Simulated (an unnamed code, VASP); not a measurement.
## Two plane-wave programs on AlRh

```
Rh Al
1.0
     2.96000    0.00000    0.00000
     0.00000    2.96000    0.00000
     0.00000    0.00000    2.96000
Rh Al
1 1
Direct
  0.00000 0.00000 0.00000
  0.50000 0.50000 0.50000
```

Alike in both runs: task relaxation of cell and atoms; functional PBEsol; k mesh 14 × 14 × 14; occupations gaussian, width 0.1 eV; no spin polarisation.

```csv
,VASP,unnamed code
version,VASP 6.6.1,unnamed code
potentials or method,"VASP PAW PBE potentials, release 64 (Rh_pv, Al)","scalar-relativistic, plane waves, PAW"
plane-wave cutoff (eV),500,600
valence electrons in the cell,18,20
```

VASP gave:

```
gap on the k mesh at the Fermi level, each at its own relaxed structure (eV)  : none
relaxed volume (Å³/atom)                                                      : 13.13
relaxed length of the cell vector where the two differ most in proportion (Å) : 2.972
```

Task: Which values does the unnamed code return?

Result: gap on the k mesh at the Fermi level, each at its own relaxed structure (eV): none; relaxed volume (Å³/atom): 13.12; relaxed length of the cell vector where the two differ most in proportion (Å): 2.971.

VASP's potentials were made for PBE, not for PBEsol, and the unnamed code warns of the same on its side. A gap of «none» marks a metal or a gap that the smearing closes. VASP's potentials hold 18 valence electrons a cell and the unnamed code's 20, so a difference there can come from the potentials and not from the codes.

How long it took:

- unnamed code: 5.2 s of wall time on 2 threads of an AMD EPYC 7R13 (Zen 3), started by `dft run input.yaml --threads 2 --pin off --max-ram 22528MiB --backend cpu --events-out ev --progress --plain --runs-dir out`.

Each time is that of a single run on a shared host, so it is rough. The unnamed code's time covers its whole relaxation, of 4 steps. The unnamed code was a development build. These times show the scale of the cost.
